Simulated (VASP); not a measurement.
# Ag3Os (Fm-3m) in VASP: single point with PBE

Aim: the single point of Ag3Os with PBE.

Everything below comes from runs of VASP 6.6.1. Logs are shortened: lines on timing, memory, paths and dates and some standing lists are left out, and cuts for length are marked.

## (1) The cell of the first run

Symmetry: Fm-3m, No. 225, cubic system. Conventional cell: a = 6.460 Å, b = 6.460 Å, c = 6.460 Å, α = 90.00°, β = 90.00°, γ = 90.00°. Within 3.7 Å of Ag (site symmetry -43m) lie 10 Ag at 2.80 to 3.23 Å and 4 Os at 2.80 Å. Within 3.7 Å of Ag (site symmetry m-3m) lie 8 Ag at 2.80 Å and 6 Os at 3.23 Å. Within 3.7 Å of Os (site symmetry m-3m) lie 14 Ag at 2.80 to 3.23 Å.

The cell was generated, and may not be a known phase.

## (2) Single point, PBE

Contents of INCAR:

```
PREC = Accurate
ENCUT = 600
EDIFF = 1E-6
ISMEAR = 0
SIGMA = 0.2
LREAL = F
LASPH = T
NELM = 120
ALGO = Normal
ISIF = 2
LWAVE = F
LCHARG = F
GGA = PE
NBANDS = 28
GGA_COMPAT = F
```

Contents of KPOINTS:

```
regular mesh
0
Gamma
  5 5 5
```

Contents of POSCAR:

```
Ag3Os
1.0
    0.0000000000      3.2299365098      3.2299365098
    3.2299365098      0.0000000000      3.2299365098
    3.2299365098      3.2299365098      0.0000000000
Ag Os
3 1
Direct
    0.7500000000      0.7500000000      0.7500000000
    0.0000000000      0.0000000000      0.0000000000
    0.2500000000      0.2500000000      0.2500000000
    0.5000000000      0.5000000000      0.5000000000
```

Potentials or basis: VASP PAW PBE potentials, release 64 (Ag, Os).

Run with:

```
$ cat potpaw_PBE.64/Ag/POTCAR potpaw_PBE.64/Os/POTCAR > POTCAR
$ mpirun -np 1 vasp_std > vasp.out
```

OUTCAR:

```text
PREC = Accurate
   ENCUT = 600
   EDIFF = 1E-6
   ISMEAR = 0
   LREAL = F
   LASPH = T
   NELM = 120
   ISIF = 2
   GGA = PE

 ion  position               nearest neighbor table
   1  0.750  0.750  0.750-   4 2.80   4 2.80   4 2.80   2 2.80   4 2.80   2 2.80   2 2.80   2 2.80
                             3 3.23   3 3.23   3 3.23   3 3.23   3 3.23   3 3.23
   2  0.000  0.000  0.000-   1 2.80   1 2.80   1 2.80   1 2.80   3 2.80   3 2.80   3 2.80   3 2.80
                             4 3.23   4 3.23   4 3.23   4 3.23   4 3.23   4 3.23
   3  0.250  0.250  0.250-   2 2.80   2 2.80   2 2.80   2 2.80   4 2.80   4 2.80   4 2.80   4 2.80
                             1 3.23   1 3.23   1 3.23   1 3.23   1 3.23   1 3.23
   4  0.500  0.500  0.500-   3 2.80   3 2.80   3 2.80   1 2.80   3 2.80   1 2.80   1 2.80   1 2.80
                             2 3.23   2 3.23   2 3.23   2 3.23   2 3.23   2 3.23

  LATTYP: Found a face centered cubic cell.
 ALAT       =     6.4598730196

  Lattice vectors:

 A1 = (   0.0000000000,   3.2299365098,   3.2299365098)
 A2 = (   3.2299365098,   0.0000000000,   3.2299365098)
 A3 = (   3.2299365098,   3.2299365098,   0.0000000000)

Analysis of symmetry for initial positions (statically):
=====================================================================
 Subroutine PRICEL returns:
 Original cell was already a primitive cell.

 Routine SETGRP: Setting up the symmetry group for a
 face centered cubic supercell.

 Subroutine GETGRP returns: Found 48 space group operations
 (whereof 48 operations were pure point group operations)
 out of a pool of 48 trial point group operations.

The static configuration has the point symmetry O_h .

Analysis of symmetry for dynamics (positions and initial velocities):
=====================================================================
 Subroutine PRICEL returns:
 Original cell was already a primitive cell.

 Routine SETGRP: Setting up the symmetry group for a
 face centered cubic supercell.

 Subroutine GETGRP returns: Found 48 space group operations
 (whereof 48 operations were pure point group operations)
 out of a pool of 48 trial point group operations.

The dynamic configuration has the point symmetry O_h .

 Subroutine INISYM returns: Found 48 space group operations
 (whereof 48 operations are pure point group operations),
 and found     1 'primitive' translations

----------------------------------------------------------------------------------------

                                     Primitive cell

  volume of cell :      67.3926

  direct lattice vectors                    reciprocal lattice vectors
     0.000000000  3.229936510  3.229936510    -0.154801804  0.154801804  0.154801804
     3.229936510  0.000000000  3.229936510     0.154801804 -0.154801804  0.154801804
     3.229936510  3.229936510  0.000000000     0.154801804  0.154801804 -0.154801804

  length of vectors
     4.567820018  4.567820018  4.567820018     0.268124590  0.268124590  0.268124590

  position of ions in fractional coordinates (direct lattice)
     0.750000000  0.750000000  0.750000000
     0.000000000  0.000000000  0.000000000
     0.250000000  0.250000000  0.250000000
     0.500000000  0.500000000  0.500000000

  ion indices of the primitive-cell ions
   primitive index   ion index
                 1           1
                 2           2
                 3           3
                 4           4

----------------------------------------------------------------------------------------

 KPOINTS: regular mesh

Automatic generation of k-mesh.
 Grid dimensions read from file:
 generate k-points for:    5    5    5

 Generating k-lattice:

  Cartesian coordinates                     Fractional coordinates (reciprocal lattice)
    -0.030960361  0.030960361  0.030960361     0.200000000  0.000000000  0.000000000
     0.030960361 -0.030960361  0.030960361     0.000000000  0.200000000  0.000000000
     0.030960361  0.030960361 -0.030960361     0.000000000  0.000000000  0.200000000

  Length of vectors
     0.053624918  0.053624918  0.053624918

  Shift w.r.t. Gamma in fractional coordinates (k-lattice)
     0.000000000  0.000000000  0.000000000

 Subroutine IBZKPT returns following result:
 ===========================================

 Found     10 irreducible k-points:

 Following reciprocal coordinates:
            Coordinates               Weight
  0.000000  0.000000  0.000000      1.000000
  0.200000  0.000000  0.000000      8.000000
  0.400000  0.000000  0.000000      8.000000
  0.200000  0.200000  0.000000      6.000000
  0.400000  0.200000  0.000000     24.000000
 -0.400000  0.200000  0.000000     24.000000
 -0.200000  0.200000  0.000000     12.000000
  0.400000  0.400000  0.000000      6.000000
 -0.400000  0.400000  0.000000     12.000000
 -0.400000  0.400000  0.200000     24.000000
   k-points           NKPTS =     10   k-points in BZ     NKDIM =     10   number of bands    NBANDS=     28
   number of dos      NEDOS =    301   number of ions     NIONS =      4
   total plane-waves  NPLWV =  46656
   dimension x,y,z NGX =    36 NGY =   36 NGZ =   36
   dimension x,y,z NGXF=    72 NGYF=   72 NGZF=   72
   ions per type =               3   1
   NGX,Y,Z   is equivalent  to a cutoff of  13.10, 13.10, 13.10 a.u.
   NGXF,Y,Z  is equivalent  to a cutoff of  26.20, 26.20, 26.20 a.u.
 SYSTEM =  unknown system
   PREC   = accura    normal or accurate (medium, high low for compatibility)
   ISTART =      0    job   : 0-new  1-cont  2-samecut
   ICHARG =      2    charge: 1-file 2-atom 10-const
   ISPIN  =      1    spin polarized calculation?
   LNONCOLLINEAR =      F non collinear calculations
   LSORBIT =      F    spin-orbit coupling
   LASPH  =      T    aspherical Exc in radial PAW
   ENCUT  =  600.0 eV  44.10 Ry    6.64 a.u.   9.12  9.12  9.12*2*pi/ulx,y,z
   NELM   =    120;   NELMIN=  2; NELMDL= -5     # of ELM steps
   EDIFF  = 0.1E-05   stopping-criterion for ELM
   LREAL  =      F    real-space projection
   EDIFFG = 0.1E-04   stopping-criterion for IOM
   NSW    =      0    number of steps for IOM
   IBRION =     -1    ionic relax: 0-MD 1-quasi-New 2-CG
   NFREE  =      0    steps in history (QN), initial steepest desc. (CG)
   ISIF   =      2    stress and relaxation
   ISYM   =      2    0-nonsym 1-usesym 2-fastsym
   POTIM  = 0.5000    time-step for ionic-motion
   TEBEG  =    0.0;   TEEND  =   0.0 temperature during run
   PSTRESS=    0.0 pullay stress
   NELECT =      41.0000    total number of electrons
   NUPDOWN=      -1.0000    fix difference up-down
   EMIN   =  10.00;   EMAX   =-10.00  energy-range for DOS
   EFERMI =   0.00;   METHOD = LEGACY
   ISMEAR =     0;   SIGMA  =   0.20  broadening in eV -4-tet -1-fermi 0-gaus
   EFERMI_NEDOS =   21; number of points for ismear=-14 and -15
   IALGO  =     38    algorithm
   IMIX   =      4    mixing-type and parameters
     AMIX     =   0.40;   BMIX     =  1.00
     AMIX_MAG =   1.60;   BMIX_MAG =  1.00
  volume/ion in A,a.u.               =      16.85       113.70
  Fermi-wavevector in a.u.,A,eV,Ry     =   1.387178  2.621386 26.181178  1.924262
  Thomas-Fermi vector in A             =   2.511424
   LORBIT       =      0    0 simple, 1 ext, 2 COOP (PROOUT), +10 PAW based schemes
   GGA     = PE    functional components
   LHFCALC =     F    Hartree Fock is set to
   AEXX    =    0.0000 exact exchange contribution
   IVDW    =     0    specifies the selected vdW correction
   LEPSILON=     F    determine dielectric tensor
   LRPA    =     F    only Hartree local field effects (RPA)
 non-spin polarized calculation
 Gauss-broadening in eV      SIGMA  =   0.20
  energy-cutoff  :      600.00
  volume of cell :       67.39
 maximum number of plane-waves:      2258
   NGX = 19   NGY = 19   NGZ = 19

 number of electron      40.9999993 magnetization

 Free energy of the ion-electron system (eV)
  ---------------------------------------------------
  ext. energy  EPLUGINS =         0.00000000
  ---------------------------------------------------
  free energy    TOTEN  =       -16.04833669 eV

  energy without entropy =      -15.90054924  energy(sigma->0) =      -15.97444297

 E-fermi :   7.7795     XC(G=0): -12.4751

 val. band max:        7.7747539524   @ k =  -0.4000   0.4000   0.2000
 cond. band min:       7.8179829330   @ k =   0.2000   0.2000   0.0000
 fundamental gap:      0.0432289806
 Fermi energy:         7.7794536757

 k-point     1 :       0.0000    0.0000    0.0000
  band No.  band energies     occupation
      1      -0.0746      2.00000
      2       1.7477      2.00000
      3       1.7477      2.00000
      4       2.7209      2.00000
      5       2.7209      2.00000
      6       2.7209      2.00000
[... 20 lines left out ...]
     27      15.4137      0.00000
     28      15.4137      0.00000

 k-point     2 :       0.2000    0.0000    0.0000
  band No.  band energies     occupation
      1       0.4346      2.00000
      2       1.9773      2.00000
      3       1.9773      2.00000
      4       2.3514      2.00000
      5       2.6163      2.00000
      6       2.6163      2.00000
[... 20 lines left out ...]
     27      14.9519      0.00000
     28      14.9519      0.00000

 k-point     3 :       0.4000    0.0000    0.0000
  band No.  band energies     occupation
      1       1.6736      2.00000
      2       2.4098      2.00000
      3       2.5193      2.00000
      4       2.5193      2.00000
      5       2.5887      2.00000
      6       2.5887      2.00000
[... 20 lines left out ...]
     27      14.7894      0.00000
     28      14.7894      0.00000

 k-point     4 :       0.2000    0.2000    0.0000
  band No.  band energies     occupation
      1       0.6043      2.00000
      2       2.0041      2.00000
      3       2.0602      2.00000
      4       2.3516      2.00000
      5       2.5017      2.00000
      6       2.5017      2.00000
[... 144 lines left out ...]
     27      19.8760      0.00000
     28      19.8760      0.00000

 k-point     9 :      -0.4000    0.4000    0.0000
  band No.  band energies     occupation
      1       1.6162      2.00000
      2       1.8989      2.00000
      3       2.4835      2.00000
      4       2.4950      2.00000
      5       2.5660      2.00000
      6       2.8076      2.00000
[... 20 lines left out ...]
     27      19.3096      0.00000
     28      19.5746      0.00000

 k-point    10 :      -0.4000    0.4000    0.2000
  band No.  band energies     occupation
      1       1.7819      2.00000
      2       2.1186      2.00000
      3       2.1415      2.00000
      4       2.3358      2.00000
      5       2.6303      2.00000
      6       2.7564      2.00000
[... 20 lines left out ...]
     27      16.0979      0.00000
     28      19.1101      0.00000

------------------------ aborting loop because EDIFF is reached ----------------------------------------

  FORCE on cell =-STRESS in cart. coord.  units (eV):
  Direction    XX          YY          ZZ          XY          YZ          ZX
  --------------------------------------------------------------------------------------
  -------------------------------------------------------------------------------------
  Total       -0.1584210     -0.1584210     -0.1584210     -0.0000000     -0.0000000      0.0000000
  in kB       -3.7662684     -3.7662684     -3.7662684     -0.0000000     -0.0000000      0.0000000
  external PRESSURE =      -3.7662684 kB  Pullay stress =       0.0000000 kB

 VOLUME and BASIS-vectors are now :
 -----------------------------------------------------------------------------
  energy-cutoff  :      600.00
  volume of cell :       67.39
      direct lattice vectors                 reciprocal lattice vectors
     0.000000000  3.229936510  3.229936510    -0.154801804  0.154801804  0.154801804
     3.229936510  0.000000000  3.229936510     0.154801804 -0.154801804  0.154801804
     3.229936510  3.229936510  0.000000000     0.154801804  0.154801804 -0.154801804

 POSITION                                       TOTAL-FORCE (eV/Angst)
 -----------------------------------------------------------------------------------
      4.84490      4.84490      4.84490        -0.000000     -0.000000     -0.000000
      0.00000      0.00000      0.00000        -0.000000      0.000000     -0.000000
      1.61497      1.61497      1.61497         0.000000      0.000000      0.000000
      3.22994      3.22994      3.22994        -0.000000      0.000000     -0.000000
 -----------------------------------------------------------------------------------
    total drift:                                0.000000      0.000000      0.000000

  FREE ENERGIE OF THE ION-ELECTRON SYSTEM (eV)
  ---------------------------------------------------
  free  energy   TOTEN  =       -16.0483366901 eV

  energy  without entropy=      -15.9005492402  energy(sigma->0) =      -15.97444297
```

It took 26 s on 1 thread of Intel Xeon 8481C, shared host; peak memory 0.21 GiB.

Results:

```yaml
Free_energy: -16.0483 eV
Pressure: -0.4 GPa
Band_gap_on_the_k_mesh: zero (an odd number of electrons rules out a gap without spin polarisation)
```

Levels at points of the mesh, in eV from the Fermi level:
| k point | band 17 | band 18 | band 19 | band 20 | band 21 | band 22 | band 23 | band 24 | band 25 | band 26 |
| --- | --- | --- | --- | --- | --- | --- | --- | --- | --- | --- |
| (0.00, 0.00, 0.00) | -0.65 | -0.65 | -0.65 | 0.18 | 0.18 | 5.94 | 6.08 | 6.80 | 6.80 | 6.80 |

Caveat: spin-orbit coupling is left out, which moves the levels of the heavy elements.

The gap in the log of VASP goes by the Fermi energy; the results here count the filled bands.